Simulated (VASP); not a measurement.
# CuNiAu (P3m1) in VASP: further runs

Aim: see how the results for CuNiAu move with the level of theory and the settings. Levels: revPBE+D3(BJ), PBE. Tasks: single point.

Program: VASP 6.6.1. These are calculated values, not measurements. Logs are shortened: lines on timing, memory, paths and dates and some standing lists are left out, and cuts for length are marked.

**1. The cell of the first run**

The structure is trigonal, space group P3m1 (No. 156). The conventional cell has a = 2.746 Å, b = 2.746 Å, c = 6.341 Å, α = 90.00°, β = 90.00°, γ = 120.00°. Within 3.3 Å of Cu (site symmetry 3m) lie 3 Ni at 2.48 Å and 3 Au at 2.74 Å and 6 Cu at 2.75 Å. Within 3.3 Å of Ni (site symmetry 3m) lie 3 Cu at 2.48 Å and 3 Au at 2.71 Å and 6 Ni at 2.75 Å. Au (site symmetry 3m) has 3 Ni at 2.71 Å and 3 Cu at 2.74 Å and 6 Au at 2.75 Å within 3.6 Å.

**2. Single point, revPBE+D3(BJ)**

INCAR

```
SYSTEM = CuNiAu
  PREC = Accurate
  ENCUT = 600
  EDIFF = 1E-6
  ISMEAR = 1
  SIGMA = 0.012
  LREAL = .False.
  LASPH = .True.
  NELM = 120
  ALGO = Normal
  ISIF = 2
  LWAVE = .False.
  LCHARG = .True.
  GGA = RE
  IVDW = 12
  LELF = .True.
  LVHAR = .True.
  NBANDS = 23
  GGA_COMPAT = .False.
```

KPOINTS

```
Automatic mesh
0
Gamma
  3 3 1
  0 0 0
```

POSCAR

```
CuNiAu
1.0
    2.7458229106      0.0000000000      0.0000000000
   -1.3729114553      2.3779523948      0.0000000000
    0.0000000000      0.0000000000      6.3409791168
Cu Ni Au
1 1 1
Direct
    0.0000000000      0.0000000000      0.3509230000
    0.6666666667      0.3333333333      0.6512210000
    0.3333333333      0.6666666667      0.9978560000
```

Potentials or basis: VASP PAW PBE potentials, release 64 (Cu, Ni, Au).

Command:

```console
$ cat potpaw_PBE.64/Cu/POTCAR potpaw_PBE.64/Ni/POTCAR potpaw_PBE.64/Au/POTCAR > POTCAR
$ mpirun -np 1 vasp_std > vasp.out
```

OUTCAR:

```text
SYSTEM = CuNiAu
   PREC = Accurate
   ENCUT = 600
   EDIFF = 1E-6
   ISMEAR = 1
   LREAL = .False.
   LASPH = .True.
   NELM = 120
   ISIF = 2
   GGA = RE
   IVDW = 12
 IVDW          = 12

 ion  position               nearest neighbor table
   1  0.000  0.000  0.351-   2 2.48   2 2.48   2 2.48   3 2.74   3 2.74   3 2.74
   2  0.667  0.333  0.651-   1 2.48   1 2.48   1 2.48   3 2.71   3 2.71   3 2.71
   3  0.333  0.667  0.998-   2 2.71   2 2.71   2 2.71   1 2.74   1 2.74   1 2.74

  LATTYP: Found a hexagonal cell.
 ALAT       =     2.7458229106
 C/A-ratio  =     2.3093183076

  Lattice vectors:

 A1 = (   2.7458229106,   0.0000000000,   0.0000000000)
 A2 = (  -1.3729114553,   2.3779523948,   0.0000000000)
 A3 = (   0.0000000000,   0.0000000000,   6.3409791168)

Analysis of symmetry for initial positions (statically):
=====================================================================
 Subroutine PRICEL returns:
 Original cell was already a primitive cell.

 Routine SETGRP: Setting up the symmetry group for a
 hexagonal supercell.

 Subroutine GETGRP returns: Found  6 space group operations
 (whereof  6 operations were pure point group operations)
 out of a pool of 24 trial point group operations.

The static configuration has the point symmetry C_3v.

Analysis of symmetry for dynamics (positions and initial velocities):
=====================================================================
 Subroutine PRICEL returns:
 Original cell was already a primitive cell.

 Routine SETGRP: Setting up the symmetry group for a
 hexagonal supercell.

 Subroutine GETGRP returns: Found  6 space group operations
 (whereof  6 operations were pure point group operations)
 out of a pool of 24 trial point group operations.

The dynamic configuration has the point symmetry C_3v.

 Subroutine INISYM returns: Found  6 space group operations
 (whereof  6 operations are pure point group operations),
 and found     1 'primitive' translations

----------------------------------------------------------------------------------------

                                     Primitive cell

  volume of cell :      41.4030

  direct lattice vectors                    reciprocal lattice vectors
     2.745822911  0.000000000  0.000000000     0.364189546  0.210264933  0.000000000
    -1.372911455  2.377952395  0.000000000     0.000000000  0.420529865  0.000000000
     0.000000000  0.000000000  6.340979117     0.000000000  0.000000000  0.157704352

  length of vectors
     2.745822911  2.745822911  6.340979117     0.420529865  0.420529865  0.157704352

  position of ions in fractional coordinates (direct lattice)
     0.000000000  0.000000000  0.350923000
     0.666666667  0.333333333  0.651221000
     0.333333333  0.666666667  0.997856000

  ion indices of the primitive-cell ions
   primitive index   ion index
                 1           1
                 2           2
                 3           3

----------------------------------------------------------------------------------------

 KPOINTS: Automatic mesh

Automatic generation of k-mesh.
 Grid dimensions read from file:
 generate k-points for:    3    3    1

 Generating k-lattice:

  Cartesian coordinates                     Fractional coordinates (reciprocal lattice)
     0.121396515  0.070088311  0.000000000     0.333333333  0.000000000  0.000000000
     0.000000000  0.140176622  0.000000000     0.000000000  0.333333333  0.000000000
     0.000000000  0.000000000  0.157704352     0.000000000  0.000000000  1.000000000

  Length of vectors
     0.140176622  0.140176622  0.157704352

  Shift w.r.t. Gamma in fractional coordinates (k-lattice)
     0.000000000  0.000000000  0.000000000

 Subroutine IBZKPT returns following result:
 ===========================================

 Found      3 irreducible k-points:

 Following reciprocal coordinates:
            Coordinates               Weight
  0.000000  0.000000  0.000000      1.000000
  0.333333  0.000000  0.000000      6.000000
  0.333333  0.333333  0.000000      2.000000
   k-points           NKPTS =      3   k-points in BZ     NKDIM =      3   number of bands    NBANDS=     23
   number of dos      NEDOS =    301   number of ions     NIONS =      3
   total plane-waves  NPLWV =  31104
   dimension x,y,z NGX =    24 NGY =   24 NGZ =   54
   dimension x,y,z NGXF=    48 NGYF=   48 NGZF=  108
   ions per type =               1   1   1
   NGX,Y,Z   is equivalent  to a cutoff of  14.53, 14.53, 14.16 a.u.
   NGXF,Y,Z  is equivalent  to a cutoff of  29.06, 29.06, 28.32 a.u.
 SYSTEM =  CuNiAu
   PREC   = accura    normal or accurate (medium, high low for compatibility)
   ISTART =      0    job   : 0-new  1-cont  2-samecut
   ICHARG =      2    charge: 1-file 2-atom 10-const
   ISPIN  =      1    spin polarized calculation?
   LNONCOLLINEAR =      F non collinear calculations
   LSORBIT =      F    spin-orbit coupling
   LASPH  =      T    aspherical Exc in radial PAW
   ENCUT  =  600.0 eV  44.10 Ry    6.64 a.u.   5.48  5.48 12.66*2*pi/ulx,y,z
   NELM   =    120;   NELMIN=  2; NELMDL= -5     # of ELM steps
   EDIFF  = 0.1E-05   stopping-criterion for ELM
   LREAL  =      F    real-space projection
   EDIFFG = 0.1E-04   stopping-criterion for IOM
   NSW    =      0    number of steps for IOM
   IBRION =     -1    ionic relax: 0-MD 1-quasi-New 2-CG
   NFREE  =      0    steps in history (QN), initial steepest desc. (CG)
   ISIF   =      2    stress and relaxation
   ISYM   =      2    0-nonsym 1-usesym 2-fastsym
   POTIM  = 0.5000    time-step for ionic-motion
   TEBEG  =    0.0;   TEEND  =   0.0 temperature during run
   PSTRESS=    0.0 pullay stress
   NELECT =      32.0000    total number of electrons
   NUPDOWN=      -1.0000    fix difference up-down
   EMIN   =  10.00;   EMAX   =-10.00  energy-range for DOS
   EFERMI =   0.00;   METHOD = LEGACY
   ISMEAR =     1;   SIGMA  =   0.01  broadening in eV -4-tet -1-fermi 0-gaus
   EFERMI_NEDOS =   21; number of points for ismear=-14 and -15
   IALGO  =     38    algorithm
   IMIX   =      4    mixing-type and parameters
     AMIX     =   0.40;   BMIX     =  1.00
     AMIX_MAG =   1.60;   BMIX_MAG =  1.00
  volume/ion in A,a.u.               =      13.80        93.13
  Fermi-wavevector in a.u.,A,eV,Ry     =   1.502384  2.839093 30.710477  2.257156
  Thomas-Fermi vector in A             =   2.613631
   LORBIT       =      0    0 simple, 1 ext, 2 COOP (PROOUT), +10 PAW based schemes
   GGA     = RE    functional components
   LHFCALC =     F    Hartree Fock is set to
   AEXX    =    0.0000 exact exchange contribution
   IVDW    =    12    specifies the selected vdW correction
   LEPSILON=     F    determine dielectric tensor
   LRPA    =     F    only Hartree local field effects (RPA)
 non-spin polarized calculation
 Methfessel and Paxton  Order N= 1 SIGMA  =   0.01
  energy-cutoff  :      600.00
  volume of cell :       41.40
 maximum number of plane-waves:      1417
 NGX is ok and might be reduce to    24
   NGX = 11   NGY = 11   NGZ = 25

 number of electron      32.0000001 magnetization

 Free energy of the ion-electron system (eV)
  ---------------------------------------------------
  ext. energy  EPLUGINS =         0.00000000
  ---------------------------------------------------
  free energy    TOTEN  =       -10.84620083 eV

  energy without entropy =      -10.84620083  energy(sigma->0) =      -10.84620083

 E-fermi :   8.7944     XC(G=0): -12.5251

 val. band max:        8.7360545076   @ k =   0.3333   0.0000   0.0000
 cond. band min:       8.9032731699   @ k =   0.3333   0.0000   0.0000
 fundamental gap:      0.1672186624
 Fermi energy:         8.7944420818

 k-point     1 :       0.0000    0.0000    0.0000
  band No.  band energies     occupation
      1      -1.1123      2.00000
      2       1.2405      2.00000
      3       3.6322      2.00000
      4       3.6673      2.00000
      5       3.6673      2.00000
      6       4.7015      2.00000
[... 15 lines left out ...]
     22      27.6677      0.00000
     23      27.6724      0.00000

 k-point     2 :       0.3333    0.0000    0.0000
  band No.  band energies     occupation
      1       1.2281      2.00000
      2       2.3616      2.00000
      3       2.7104      2.00000
      4       4.1754      2.00000
      5       4.7536      2.00000
      6       4.7799      2.00000
[... 15 lines left out ...]
     22      20.3405      0.00000
     23      20.8951      0.00000

 k-point     3 :       0.3333    0.3333    0.0000
  band No.  band energies     occupation
      1       2.8747      2.00000
      2       2.9080      2.00000
      3       3.3438      2.00000
      4       3.4206      2.00000
      5       3.6132      2.00000
      6       5.0352      2.00000
[... 15 lines left out ...]
     22      15.4012      0.00000
     23      17.2506      0.00000

------------------------ aborting loop because EDIFF is reached ----------------------------------------

 Edisp (eV)   -3.14144

 E8    (eV) :    -2.2047

  FORCE on cell =-STRESS in cart. coord.  units (eV):
  Direction    XX          YY          ZZ          XY          YZ          ZX
  --------------------------------------------------------------------------------------
  -------------------------------------------------------------------------------------
  Total      -1.55861    -1.55861    -2.59522     0.00000     0.00000     0.00000
  in kB     -60.31383   -60.31383  -100.42743     0.00000     0.00000     0.00000
  external pressure =      -73.69 kB  Pullay stress =        0.00 kB

 VOLUME and BASIS-vectors are now :
 -----------------------------------------------------------------------------
  energy-cutoff  :      600.00
  volume of cell :       41.40
      direct lattice vectors                 reciprocal lattice vectors
     2.745822911  0.000000000  0.000000000     0.364189546  0.210264933  0.000000000
    -1.372911455  2.377952395  0.000000000     0.000000000  0.420529865  0.000000000
     0.000000000  0.000000000  6.340979117     0.000000000  0.000000000  0.157704352

 POSITION                                       TOTAL-FORCE (eV/Angst)
 -----------------------------------------------------------------------------------
      0.00000      0.00000      2.22520         0.000000     -0.000000     -0.146998
      1.37291      0.79265      4.12938         0.000000     -0.000000      0.114015
     -0.00000      1.58530      6.32738        -0.000000      0.000000      0.032984
 -----------------------------------------------------------------------------------
    total drift:                               -0.000000     -0.000000      0.000476

  FREE ENERGIE OF THE ION-ELECTRON SYSTEM (eV)
  ---------------------------------------------------
  free  energy   TOTEN  =       -13.9876415653 eV

  energy  without entropy=      -13.9876415653  energy(sigma->0) =      -13.98764157
```

It took 13 s on 1 thread of AMD EPYC 7R43 (Zen 3), shared host; peak memory 0.16 GiB.

Results:

```yaml
Free_energy: -13.9876 eV
Pressure: -7.4 GPa
Largest_force: 0.147 eV/Å
Band_gap_on_the_k_mesh: zero (band 16 reaches 11.05 eV, above the bottom of band 17 at 8.23 eV)
Dispersion_energy_per_atom: -1.047 eV
```

Forces in eV/Å, atoms in the order of the input:
```
Cu   0.000  0.000 -0.147
Ni   0.000  0.000  0.114
Au   0.000  0.000  0.033
```

Caveat: the k points lie up to 0.99 Å⁻¹ apart; the PAW data sets were made with another functional, which shifts forces and pressure a little; spin-orbit coupling is left out, which moves the levels of the heavy elements; pairwise dispersion overbinds metals, which lowers pressure and volume.

**3. Single point, PBE**

INCAR

```
SYSTEM = CuNiAu
PREC     = Accurate       ! precision mode
ENCUT    = 600            ! plane-wave cutoff, eV
EDIFF    = 1E-6           ! SCF threshold, eV
ISMEAR   = 0              ! smearing method
SIGMA    = 0.1            ! smearing width, eV
LREAL    = .FALSE.        ! projectors in reciprocal space
LASPH    = .TRUE.         ! aspherical terms in the spheres
NELM     = 120            ! most SCF steps
ALGO     = Normal         ! electronic algorithm
ISIF     = 2              ! what is computed and relaxed
LWAVE    = .FALSE.        ! write WAVECAR
LCHARG   = .TRUE.         ! write CHGCAR
GGA      = PE             ! functional
LELF     = .TRUE.         ! ELF
LVHAR    = .TRUE.       
ISYM     = 0            
NBANDS   = 23             ! bands
GGA_COMPAT= .FALSE.
```

KPOINTS

```
Automatic mesh
0
G
  3 3 1
  0 0 0
```

POSCAR is that of step 2.

Potentials or basis: VASP PAW PBE potentials, release 64 (Cu, Ni, Au).

Command:

```console
$ cat potpaw_PBE.64/Cu/POTCAR potpaw_PBE.64/Ni/POTCAR potpaw_PBE.64/Au/POTCAR > POTCAR
$ mpirun -np 1 vasp_std > vasp.out
```

It took 16 s on 1 thread of AMD EPYC 7R43 (Zen 3), shared host; peak memory 0.14 GiB.

Results (log left out):

- Free energy: -12.1159 eV
- Pressure: 0.9 GPa
- Largest force: 0.129 eV/Å
- Band gap on the k mesh: zero (band 16 reaches 10.94 eV, above the bottom of band 17 at 8.08 eV)

Forces on the atoms (eV/Å):
```
Cu   0.000  0.000 -0.082
Ni   0.000  0.000  0.129
Au   0.000  0.000 -0.047
```

Stress tensor (GPa, compression positive):
```
 2.00  0.00  0.00
 0.00  2.00  0.00
 0.00  0.00 -1.22
```

Levels at points of the mesh, in eV from the Fermi level:
```tsv
k point	band 13	band 14	band 15	band 16	band 17	band 18	band 19	band 20
(0.00, 0.00, 0.00)	-2.60	-1.61	-0.88	-0.88	-0.58	-0.58	9.13	9.88
```

Caveat: the k points lie up to 0.99 Å⁻¹ apart; spin-orbit coupling is left out, which moves the levels of the heavy elements.

**4. Single point, PBE**

INCAR

```
SYSTEM = CuNiAu
ALGO = Normal ; EDIFF = 1E-6
ENCUT = 600 ; GGA = PE
GGA_COMPAT = .False. ; ISIF = 2
ISMEAR = 0 ; LASPH = .True.
LCHARG = .False. ; LREAL = .False.
LWAVE = .False. ; NBANDS = 23
NELM = 120 ; PREC = Accurate
SIGMA = 0.1
```

KPOINTS

```
k-points
0
Gamma
  6 6 2
  0 0 0
```

POSCAR is that of step 3.

Command:

```console
$ cat potpaw_PBE.64/Cu/POTCAR potpaw_PBE.64/Ni/POTCAR potpaw_PBE.64/Au/POTCAR > POTCAR
$ mpirun -np 1 vasp_std > vasp.out
```

Wall time 25 s (1 thread of AMD EPYC 7R43 (Zen 3), shared host); peak memory 0.15 GiB.

The run converged. Its results:

```yaml
Free_energy: -12.0829 eV
Pressure: 0.7 GPa
Largest_force: 0.062 eV/Å
Band_gap_on_the_k_mesh: zero (band 16 reaches 11.62 eV, above the bottom of band 17 at 7.97 eV)
```

Forces on the atoms (eV/Å):
```
Cu   0.000  0.000  0.034
Ni   0.000  0.000  0.028
Au   0.000  0.000 -0.062
```

Stress tensor (GPa, compression positive):
```
-0.14  0.00  0.00
 0.00 -0.14  0.00
 0.00  0.00  2.33
```

Levels at points of the mesh, in eV from the Fermi level:
```csv
k point,band 12,band 13,band 14,band 15,band 16,band 17,band 18,band 19,band 20,band 21
"(0.00, 0.00, 0.00)",-2.10,-2.10,-1.40,-1.08,-1.08,-0.49,-0.49,9.39,10.05,15.28
"(0.50, 0.00, 0.00)",-1.66,-0.83,-0.46,-0.09,0.57,1.20,1.63,4.65,5.19,7.43
"(0.00, 0.00, 0.50)",-2.23,-1.80,-1.06,-1.06,-0.41,-0.41,-0.12,4.83,15.23,15.41
"(0.50, 0.00, 0.50)",-1.36,-0.93,-0.89,-0.65,-0.10,1.11,1.82,3.72,8.04,9.40
```

Caveat: the k points lie up to 0.50 Å⁻¹ apart; spin-orbit coupling is left out, which moves the levels of the heavy elements.

**5. Summary**

| level | k mesh | smearing | gap on the mesh (eV) | pressure (GPa) | largest force (eV/Å) |
| --- | --- | --- | --- | --- | --- |
| revPBE+D3(BJ) | 3 × 3 × 1 | methfessel-paxton 0.012 eV | none | -7.4 | 0.15 |
| PBE | 3 × 3 × 1 | gaussian 0.1 eV | none | 0.9 | 0.13 |
| PBE | 6 × 6 × 2 | gaussian 0.1 eV | none | 0.7 | 0.06 |

Alike in all rows: task single point; potentials or basis VASP PAW PBE potentials, release 64 (Cu, Ni, Au); no spin polarisation; cell as given; cutoff (eV) 600.

Caveats: all runs use coarse meshes; spin-orbit coupling is left out, which moves the levels of the heavy elements; the PAW data sets were made with another functional, which shifts forces and pressure a little (some runs); pairwise dispersion overbinds metals, which lowers pressure and volume (some runs).

Absolute energies hang on the potentials; compare differences alone.
